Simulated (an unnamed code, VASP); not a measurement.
**Yb: VASP beside the unnamed code**

INCAR

```
AGGAC = 1.0
AGGAX = 1.0
ALDAC = 0.0
ALDAX = 1.0
ALGO = Normal
EDIFF = 1E-6
ENCUT = 520
GGA = B5
ISIF = 2
ISMEAR = -1
LASPH = True
LCHARG = False
LREAL = False
LWAVE = False
NBANDS = 31
NELM = 100
PREC = Accurate
SIGMA = 0.1
```

KPOINTS

```
k-points
0
Gamma
  7 7 7
```

File POSCAR:

```
Yb
1.0
    0.0000000000      4.4282299644      4.4282299644
    4.4282299644      0.0000000000      4.4282299644
    4.4282299644      4.4282299644      0.0000000000
Yb
2
Direct
    0.1250000000      0.1250000000      0.1250000000
    0.8750000000      0.8750000000      0.8750000000
```

Input for the unnamed code:

```yaml
crystal:
  lattice:
    - [0.0, 4.4282299644, 4.4282299644]
    - [4.4282299644, 0.0, 4.4282299644]
    - [4.4282299644, 4.4282299644, 0.0]
  atoms:
    - { symbol: Yb, position: [0.125, 0.125, 0.125] }
    - { symbol: Yb, position: [0.875, 0.875, 0.875] }
hamiltonian:
  xc: blyp
  pseudopotentials:
    kind: paw
    paw:
      Yb: "pseudopotentials/Yb.paw"
basis:
  ecutwfc: 420
  fft_grid_basis: typed
kpoints:
  mp_grid: { grid: [7, 7, 7], shift: [0, 0, 0] }
magnetization:
  spin_polarized: false
scf:
  occupations: { method: fermi_dirac, width: 0.1 }
  lower_state_search: "off"
output:
  stress: true
```

Alike in both runs: task single point; functional BLYP; k mesh 7 × 7 × 7; occupations fermi-dirac, width 0.1 eV; no spin polarisation.

|  | VASP | unnamed code |
| --- | --- | --- |
| version | VASP 6.6.1 | unnamed code |
| potentials or method | VASP PAW PBE potentials, release 64 (Yb) | plane waves (420 eV) with PAW, scalar-relativistic |
| plane-wave cutoff (eV) | 520 | 420 |
| valence electrons in the cell | 48 | 48 |

The unnamed code gave:

| Item | Value |
| --- | --- |
| pressure (GPa) | 0.4 |

**Question.** Which values does VASP return?

**Answer.** Pressure (GPa): -0.4.

VASP's potentials were made for PBE, not for BLYP.

Neither program's run includes spin-orbit coupling.
